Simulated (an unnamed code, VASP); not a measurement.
# Two plane-wave programs on SiB4Mo

INCAR

```
SYSTEM = SiB4Mo
PREC     = Accurate       ! precision mode
ENCUT    = 600            ! plane-wave cutoff, eV
EDIFF    = 1E-6           ! SCF threshold, eV
ISMEAR   = 0              ! smearing method
SIGMA    = 0.1            ! smearing width, eV
LREAL    = .False.        ! projectors in reciprocal space
LASPH    = .True.         ! aspherical terms in the spheres
NELM     = 100            ! most SCF steps
ALGO     = Normal         ! electronic algorithm
ISIF     = 3              ! what is computed and relaxed
LWAVE    = .False.        ! write WAVECAR
LCHARG   = .False.        ! write CHGCAR
GGA      = PE             ! functional
IBRION   = 2              ! ionic algorithm
NSW      = 90             ! ionic steps
EDIFFG   = -0.04          ! ionic threshold
```

KPOINTS

```
regular mesh
0
Gamma
  4 4 4
  0 0 0
```

File POSCAR:

```
SiB4Mo
1.0
    0.0000000000      3.2903196300      3.2903196300
    3.2903196300      0.0000000000      3.2903196300
    3.2903196300      3.2903196300      0.0000000000
Si B Mo
1 4 1
Direct
    0.2500000000      0.2500000000      0.2500000000
    0.8546502900      0.8546502900      0.8546502900
    0.8546502900      0.8546502900      0.4360491400
    0.8546502900      0.4360491400      0.8546502900
    0.4360491400      0.8546502900      0.8546502900
    0.0000000000      0.0000000000      0.0000000000
```

Input for the unnamed code:

```yaml
crystal:
  lattice:
    - [0.0, 3.29031963, 3.29031963]
    - [3.29031963, 0.0, 3.29031963]
    - [3.29031963, 3.29031963, 0.0]
  atoms:
    - { symbol: Si, position: [0.25, 0.25, 0.25] }
    - { symbol: B, position: [0.85465029, 0.85465029, 0.85465029] }
    - { symbol: B, position: [0.85465029, 0.85465029, 0.43604914] }
    - { symbol: B, position: [0.85465029, 0.43604914, 0.85465029] }
    - { symbol: B, position: [0.43604914, 0.85465029, 0.85465029] }
    - { symbol: Mo, position: [0.0, 0.0, 0.0] }
basis:
  ecutwfc: 420
kpoints:
  mp_grid: { grid: [4, 4, 4] }
hamiltonian:
  xc: pbe
scf:
  occupations: { method: gaussian, width: 0.1 }
  lower_state_search: "off"
output:
  forces: true
  stress: true
  eigenvalues: true
relax:
  adjacent_minimum: "off"
  f_tol: 0.04
  max_steps: 70
  cell: { stress_tol: 0.4 }
```

Alike in both runs: task relaxation of cell and atoms; functional PBE; k mesh 4 × 4 × 4; occupations gaussian, width 0.1 eV; no spin polarisation.

|  | VASP | unnamed code |
| --- | --- | --- |
| version | VASP 6.6.1 | unnamed code |
| potentials or method | VASP PAW PBE potentials, release 64 (Si, B, Mo_sv), cutoff 600 eV | scalar-relativistic, plane waves, PAW |
| valence electrons in the cell | 30 | 30 |

```csv
,VASP,unnamed code,unnamed code less VASP
"gap on the k mesh at the Fermi level, each at its own relaxed structure (eV)",none,none,-
relaxed volume (Å³/atom),15.26,15.27,+0.009
relaxed length of the cell vector where the two differ most in proportion (Å),5.059,5.060,+0.0010
```

A gap of «none» marks a metal or a gap that the smearing closes.

The k mesh is coarse, so the values compare programs but aren't converged. Noted on VASP's run: the volume moved by over 15 %.

Time and hardware:

|  | unnamed code | VASP |
| --- | --- | --- |
| wall time | 18 s | not given |
| run on | 1 thread | 1 core |
| processor | Arm Neoverse V1 | Intel Xeon Platinum 8488C (Sapphire Rapids) |
| launch command | `dft run input.yaml --threads 1 --pin off --max-ram 2560MiB --backend cpu --events-out ev --progress --plain --runs-dir out` | `mpirun -np 1 vasp_std > vasp.out` |

Each run was timed once on a host shared with other jobs, which can slow it. The unnamed code's time covers its whole relaxation, of 9 steps. The unnamed code was a development build.
